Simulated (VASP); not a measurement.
Write the native input for VASP 6.6.1 that does the following.

```
Task                   : single point
Functional             : PBE
Potentials or basis    : VASP PAW PBE potentials, release 64 (Ra_sv, Se)
Cutoff                 : 500 eV
k mesh                 : 8 × 8 × 8
Occupations            : gaussian, width 0.05 eV
Spin                   : no spin polarisation
Dipole correction      : no
Further INCAR settings : ALGO = Normal; EDIFF = 1e-06; NBANDS = 15
```

The structure of RaSe lies in POSCAR:

```
RaSe
1.0
    0.0000000000      3.7894609879      3.7894609879
    3.7894609879      0.0000000000      3.7894609879
    3.7894609879      3.7894609879      0.0000000000
Ra Se
1 1
Direct
    0.0000000000      0.0000000000      0.0000000000
    0.2500000000      0.2500000000      0.2500000000
```

One way to write it, as run:

INCAR

```
ALGO = Normal ; EDIFF = 1E-6
ENCUT = 500 ; GGA = PE
GGA_COMPAT = False ; ISIF = 2
ISMEAR = 0 ; LASPH = True
LCHARG = False ; LREAL = False
LWAVE = False ; NBANDS = 15
NELM = 120 ; PREC = Accurate
SIGMA = 0.05
```

KPOINTS

```
k-points
0
Gamma
  8 8 8
```

Potentials or basis: VASP PAW PBE potentials, release 64 (Ra_sv, Se).

Run with:

```console
$ cat potpaw_PBE.64/Ra_sv/POTCAR potpaw_PBE.64/Se/POTCAR > POTCAR
$ mpirun -np 1 vasp_std > vasp.out
```

It gave:

```json
{
 "Pressure": "-0.4 GPa",
 "Band gap on the k mesh": "1.96 eV (least direct gap 2.54 eV)"
}
```

Caveat: spin-orbit coupling is left out, which moves the levels of the heavy elements.

It took 2.5 min on 1 thread of Intel Xeon 8259CL, on a shared host, peak memory 0.28 GiB.
